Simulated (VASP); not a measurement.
A run of VASP 6.6.1 is set up as follows.

POSCAR

```
As
1.0
    3.5595566929      0.0000000000      0.0000000000
   -1.7797783464      3.0826665222      0.0000000000
    0.0000000000      0.0000000000     26.6000000028
As
2
Direct
    0.3333333333      0.6666666667      0.2636903896
    0.6666666667      0.3333333333      0.3152569788
```

INCAR.step1

```
SYSTEM = As
ALGO = Normal ; DIPOL = 0.5 0.5 0.289
EDIFF = 1E-5 ; ENCUT = 440
GGA = PE ; GGA_COMPAT = .False.
IDIPOL = 3 ; ISMEAR = 0
LASPH = .True. ; LCHARG = .False.
LDIPOL = .True. ; LREAL = .False.
LWAVE = .True. ; NBANDS = 12
NELM = 120 ; NELMDL = -8
PREC = Accurate ; SIGMA = 0.03
```

File INCAR.step2:

```
SYSTEM = As
ALGO = Normal ; BPARAM = 11.95
CPARAM = 0.0093 ; DIPOL = 0.5 0.5 0.289
EDIFF = 1E-6 ; ENCUT = 440
GGA_COMPAT = .False. ; IDIPOL = 3
ISIF = 2 ; ISMEAR = 0
ISTART = 1 ; IVDW_NL = 2
LASPH = .True. ; LCHARG = .False.
LDIPOL = .True. ; LMIXTAU = .True.
LREAL = .False. ; LUSE_VDW = .True.
LWAVE = .False. ; METAGGA = R2SCAN
NBANDS = 12 ; NELM = 120
PREC = Accurate ; SIGMA = 0.03
```

Contents of KPOINTS:

```
k-points
0
Gamma
  12 12 1
  0 0 0
```

Potentials or basis: VASP PAW PBE potentials, release 64 (As).

Launch:

```console
$ cat potpaw_PBE.64/As/POTCAR > POTCAR
$ cp INCAR.step1 INCAR
$ mpirun -np 1 vasp_std > vasp.out
$ cp INCAR.step2 INCAR
$ mpirun -np 1 vasp_std > vasp.out
```

(1) Predict the largest force.

(2) What does it give for the band gap on the k mesh?

## Answers

(1) 0.100 eV/Å.

(2) 1.94 eV (least direct gap 2.45 eV).

Caveat: the PAW data sets were made with another functional, which shifts forces and pressure a little.

Run time: the VASP run behind this (2 atoms in its input) needed 5.3 min of wall time on one MPI rank of Intel Xeon 8481C. The host was shared with other jobs.
